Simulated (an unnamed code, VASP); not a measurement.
## One calculation of TlBr, two programs

The input INCAR:

```
PREC = Accurate ; ENCUT = 500
EDIFF = 1E-6 ; ISMEAR = 0
SIGMA = 0.01 ; LREAL = F
LASPH = T ; NELM = 200
ALGO = Normal ; ISIF = 2
LWAVE = F ; LCHARG = T
LNONCOLLINEAR = T ; MAGMOM = 0 0 0 0 0 0
LORBIT = 11 ; LSORBIT = T
GGA_COMPAT = F ; LORBMOM = T
GGA = PE ; LVHAR = T
NBANDS = 32
```

The input KPOINTS:

```
Automatic mesh
0
Gamma
  6 6 6
```

File POSCAR:

```
TlBr
1.0
    3.9451847160      0.0000000000      0.0000000000
    0.0000000000      3.9451847160      0.0000000000
    0.0000000000      0.0000000000      3.9451847160
Tl Br
1 1
Direct
    0.0000000000      0.0000000000      0.0000000000
    0.5000000000      0.5000000000      0.5000000000
```

Input for the unnamed code:

```yaml
crystal:
  lattice:
    - [3.945184716, 0.0, 0.0]
    - [0.0, 3.945184716, 0.0]
    - [0.0, 0.0, 3.945184716]
  atoms:
    - { symbol: Tl, position: [0.0, 0.0, 0.0] }
    - { symbol: Br, position: [0.5, 0.5, 0.5] }
kpoints:
  mp_grid: { grid: [6, 6, 6] }
  band_path:
    path:
      - [0.0, 0.0, 0.0]
      - [0.0, 0.5, 0.0]
      - [0.5, 0.5, 0.0]
      - [0.5, 0.5, 0.5]
      - [0.0, 0.0, 0.5]
    npoints: 1
hamiltonian:
  xc: pbe
scf:
  occupations: { method: fixed }
  n_extra_bands: 8
magnetization:
  noncollinear: true
  spin_orbit: true
output:
  forces: true
  stress: true
  eigenvalues: true
  write_density: true
  write_potential: true
  elf: true
  volumetric_format: npy
```

Alike in both runs: task single point; functional PBE; k mesh 6 × 6 × 6; non-collinear spin, spin-orbit coupling.

|  | VASP | unnamed code |
| --- | --- | --- |
| version | VASP 6.6.1 | unnamed code |
| potentials or method | VASP PAW PBE potentials, release 64 (Tl_d, Br) | plane waves, PAW |
| plane-wave cutoff (eV) | 500 | 420 |
| occupations | gaussian, width 0.01 eV | fixed |
| valence electrons in the cell | 20 | 20 |

```tsv
	VASP	unnamed code	unnamed code less VASP
pressure (GPa)	1.8	1.8	-0.02
```

Run times:

- unnamed code: 4.3 s of wall time on 1 NVIDIA H100 GPU, with 2 threads of an AMD EPYC 7R13 (Zen 3).

Each run was timed once on a shared host, so it is rough. A run may also have computed things that aren't shown. The unnamed code was a development build.
